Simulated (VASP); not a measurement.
# Sr2BP2 (Ibam) in VASP: further runs, part 2 of 2

VASP 6.6.1.

## (4) Single point, PBEsol, collinear spin, zero start

Contents of INCAR:

```
SYSTEM = Sr2BP2
  PREC = Accurate
  ENCUT = 520
  EDIFF = 1E-6
  ISMEAR = -1
  SIGMA = 0.1
  LREAL = .FALSE.
  LASPH = .TRUE.
  NELM = 150
  ALGO = Normal
  ISIF = 2
  LWAVE = .FALSE.
  LCHARG = .FALSE.
  ISPIN = 2
  MAGMOM = 0 0 0 0 0 0 0 0 0 0
  LORBIT = 11
  GGA = PS
  NBANDS = 48
```

Contents of KPOINTS:

```
Automatic mesh
0
G
  4 4 4
  0 0 0
```

Contents of POSCAR:

```
Sr2BP2
1.0
    0.0000000000      0.0000000000      5.6389080000
    6.4284100000     -3.3955400000      2.8194540000
    6.4284100000      3.3955400000     -2.8194540000
Sr B P
4 2 4
Direct
    0.3364000000      0.0147000000      0.6875000000
    0.6636000000      0.9853000000      0.3125000000
    0.1636000000      0.6875000000      0.0147000000
    0.8364000000      0.3125000000      0.9853000000
    0.2500000000      0.5000000000      0.5000000000
    0.7500000000      0.5000000000      0.5000000000
    0.3480000000      0.7393000000      0.4353000000
    0.6520000000      0.2607000000      0.5647000000
    0.1520000000      0.4353000000      0.7393000000
    0.8480000000      0.5647000000      0.2607000000
```

Potentials or basis: VASP PAW PBE potentials, release 64 (Sr_sv, B, P).

Run with:

```bash
> cat potpaw_PBE.64/Sr_sv/POTCAR potpaw_PBE.64/B/POTCAR potpaw_PBE.64/P/POTCAR > POTCAR
> mpirun -np 1 vasp_std > vasp.out
```

OUTCAR:

```text
SYSTEM = Sr2BP2
   PREC = Accurate
   ENCUT = 520
   EDIFF = 1E-6
   ISMEAR = -1
   LREAL = .FALSE.
   LASPH = .TRUE.
   NELM = 150
   ISIF = 2
   ISPIN = 2
   LORBIT = 11
   GGA = PS

 ion  position               nearest neighbor table
   1  0.336  0.015  0.688-   8 3.19   8 3.19   9 3.28   6 3.30   5 3.30   7 3.39  10 3.41  10 3.56
                             3 3.59   3 3.59   2 4.01   2 4.01   4 4.28   4 4.28   2 4.43   4 4.75
   2  0.664  0.985  0.312-   7 3.19   7 3.19  10 3.28   5 3.30   6 3.30   8 3.39   9 3.41   9 3.56
                             4 3.59   4 3.59   1 4.01   1 4.01   3 4.28   3 4.28   1 4.43   3 4.75
   3  0.164  0.688  0.015-  10 3.19  10 3.19   7 3.28   6 3.30   5 3.30   9 3.39   8 3.41   8 3.56
                             1 3.59   1 3.59   4 4.01   4 4.01   2 4.28   2 4.28   4 4.43   2 4.75
   4  0.836  0.312  0.985-   9 3.19   9 3.19   8 3.28   5 3.30   6 3.30  10 3.39   7 3.41   7 3.56
                             2 3.59   2 3.59   3 4.01   3 4.01   1 4.28   1 4.28   3 4.43   1 4.75
   5  0.250  0.500  0.500-  10 2.08   8 2.08   9 2.08   7 2.08   4 3.30   2 3.30   3 3.30   1 3.30
[... 7 lines left out ...]
   9  0.152  0.435  0.739-   6 2.08   5 2.08   4 3.19   4 3.19   1 3.28   3 3.39   2 3.41   2 3.56

  10  0.848  0.565  0.261-   5 2.08   6 2.08   3 3.19   3 3.19   2 3.28   4 3.39   1 3.41   1 3.56

  LATTYP: Found a body centered orthorhombic cell.
[... 1969 lines left out ...]

 POSITION                                       TOTAL-FORCE (eV/Angst)
 -----------------------------------------------------------------------------------
      4.51403      2.28452     -0.00000         0.720763     -0.982519     -0.000000
      8.34279     -2.28452      5.63891        -0.720763      0.982519      0.000000
      4.51403     -2.28452      2.81945         0.720763      0.982519      0.000000
      8.34279      2.28452      2.81945        -0.720763     -0.982519     -0.000000
      6.42841      0.00000      1.40973        -0.000000     -0.000000      0.000000
      6.42841      0.00000      4.22918         0.000000     -0.000000      0.000000
      7.55081     -1.03224      2.81945         0.016835      0.098554      0.000000
      5.30601      1.03224      2.81945        -0.016835     -0.098554      0.000000
      7.55081      1.03224     -0.00000         0.016835     -0.098554     -0.000000
      5.30601     -1.03224      5.63891        -0.016835      0.098554      0.000000
 -----------------------------------------------------------------------------------
    total drift:                                0.000000      0.000000      0.000000

  FREE ENERGIE OF THE ION-ELECTRON SYSTEM (eV)
  ---------------------------------------------------
  free  energy   TOTEN  =       -49.0473199609 eV

  energy  without entropy=      -48.8540961418  energy(sigma->0) =      -48.95070805

 total charge

# of ion       s       p       d       tot
------------------------------------------
    1        2.027   5.710   0.216   7.953
    2        2.027   5.710   0.216   7.953
    3        2.027   5.710   0.216   7.953
    4        2.027   5.710   0.216   7.953
    5        0.661   1.025   0.000   1.686
    6        0.661   1.025   0.000   1.686
    7        1.023   1.454   0.000   2.478
    8        1.023   1.454   0.000   2.478
    9        1.023   1.454   0.000   2.478
   10        1.023   1.454   0.000   2.478
--------------------------------------------------
tot         13.522  30.709   0.862  45.094

 magnetization (x)

# of ion       s       p       d       tot
------------------------------------------
    1        0.000   0.000   0.000   0.000
    2        0.000   0.000   0.000   0.000
    3        0.000   0.000   0.000   0.000
    4        0.000   0.000   0.000   0.000
    5        0.000   0.000   0.000   0.000
    6        0.000   0.000   0.000   0.000
    7        0.000  -0.000   0.000  -0.000
    8        0.000  -0.000   0.000  -0.000
    9        0.000  -0.000   0.000  -0.000
   10        0.000  -0.000   0.000  -0.000
--------------------------------------------------
tot          0.000  -0.000   0.000   0.000
```

OSZICAR:

```text
N       E                     dE             d eps       ncg     rms          rms(c)
DAV:   1     0.348132517840E+03    0.34813E+03   -0.29704E+04  3456   0.122E+03
DAV:   2    -0.192509385450E+02   -0.36738E+03   -0.35218E+03  4176   0.267E+02
DAV:   3    -0.499713345001E+02   -0.30720E+02   -0.30393E+02  4984   0.613E+01
DAV:   4    -0.515583126461E+02   -0.15870E+01   -0.15789E+01  5200   0.129E+01
DAV:   5    -0.516211182266E+02   -0.62806E-01   -0.62789E-01  4728   0.217E+00    0.226E+01
DAV:   6    -0.490547247419E+02    0.25664E+01   -0.58776E+00  4128   0.717E+00    0.179E+01
DAV:   7    -0.490635792744E+02   -0.88545E-02   -0.15490E+00  5104   0.349E+00    0.984E+00
DAV:   8    -0.490647379473E+02   -0.11587E-02   -0.35454E-01  4336   0.206E+00    0.116E+00
DAV:   9    -0.490469210129E+02    0.17817E-01   -0.11914E-01  4368   0.105E+00    0.441E-01
DAV:  10    -0.490472596931E+02   -0.33868E-03   -0.16279E-02  4536   0.359E-01    0.285E-01
DAV:  11    -0.490473669039E+02   -0.10721E-03   -0.12452E-03  4648   0.111E-01    0.158E-01
DAV:  12    -0.490473215579E+02    0.45346E-04   -0.37890E-04  4936   0.670E-02    0.534E-02
DAV:  13    -0.490473289729E+02   -0.74150E-05   -0.78233E-05  4432   0.276E-02    0.396E-02
DAV:  14    -0.490473198187E+02    0.91541E-05   -0.36504E-05  3616   0.167E-02    0.181E-02
DAV:  15    -0.490473199609E+02   -0.14214E-06   -0.38149E-06  3472   0.625E-03
   1 F= -.49047320E+02 E0= -.48950708E+02  d E =-.193224E+00  mag=     0.0001
```

stdout:

```text
POSCAR found type information on POSCAR SrB P
 POSCAR found :  3 types and      10 ions
 scaLAPACK will be used
 -----------------------------------------------------------------------------
|                                                                             |
|                                                                             |
|     You enforced a specific xc type in the INCAR file but a different       |
|     I HOPE YOU KNOW WHAT YOU ARE DOING!                                     |
|                                                                             |
 -----------------------------------------------------------------------------

 LDA part: xc-table for (Slater+PW92), standard interpolation
 POSCAR, INCAR and KPOINTS ok, starting setup
 FFT: planning ... GRIDC
 FFT: planning ... GRID_SOFT
 FFT: planning ... GRID
 WAVECAR not read
 entering main loop
```

Wall time 6 min (1 thread of Intel Xeon 6975P-C (Granite Rapids), shared host); peak memory 0.67 GiB.

Results:

| Item | Value |
| --- | --- |
| Free energy | -49.0473 eV |
| Pressure | -5.2 GPa |
| Largest force | 1.219 eV/Å |
| Band gap on the k mesh | zero (filled and empty bands overlap) |
| Net moment | 0.00 μB per cell |
| Valence electrons inside the program's atomic spheres | Sr 7.95; B 1.69; P 2.48 |

Forces on the atoms (eV/Å):
```
Sr   0.721 -0.983  0.000
Sr  -0.721  0.983  0.000
Sr   0.721  0.983  0.000
Sr  -0.721 -0.983  0.000
B    0.000  0.000  0.000
B    0.000  0.000  0.000
P    0.017  0.099  0.000
P   -0.017 -0.099  0.000
P    0.017 -0.099  0.000
P   -0.017  0.099  0.000
```

Stress tensor (GPa, compression positive):
```
-8.41  0.00  0.00
 0.00 -7.84  0.00
 0.00  0.00  0.60
```

Caveat: the stress differs along the axes, from -8 to 1 GPa; the PAW data sets were made with another functional, which shifts forces and pressure a little.

## (5) The runs side by side

| spin | k mesh | smearing | gap on the mesh (eV) | pressure (GPa) | largest force (eV/Å) |
| --- | --- | --- | --- | --- | --- |
| off | 4 × 4 × 4 | fermi-dirac 0.1 eV | none | -5.2 | 1.22 |
| off | 4 × 4 × 4, shifted | tetrahedron | none | -5.3 | 1.24 |
| collinear, zero start | 4 × 4 × 4 | fermi-dirac 0.1 eV | none | -5.2 | 1.22 |

Alike in all rows: task single point; level PBEsol; potentials or basis VASP PAW PBE potentials, release 64 (Sr_sv, B, P); cell as given; cutoff (eV) 520.

Caveats: the PAW data sets were made with another functional, which shifts forces and pressure a little; the stress differs along the axes, from -8 to 1 GPa (at least some runs); the stress differs along the axes, from -8 to 0 GPa (at least some runs); tetrahedron occupations give inexact forces and stress in metals (at least some runs).

Absolute energies hang on the potentials; compare differences alone.
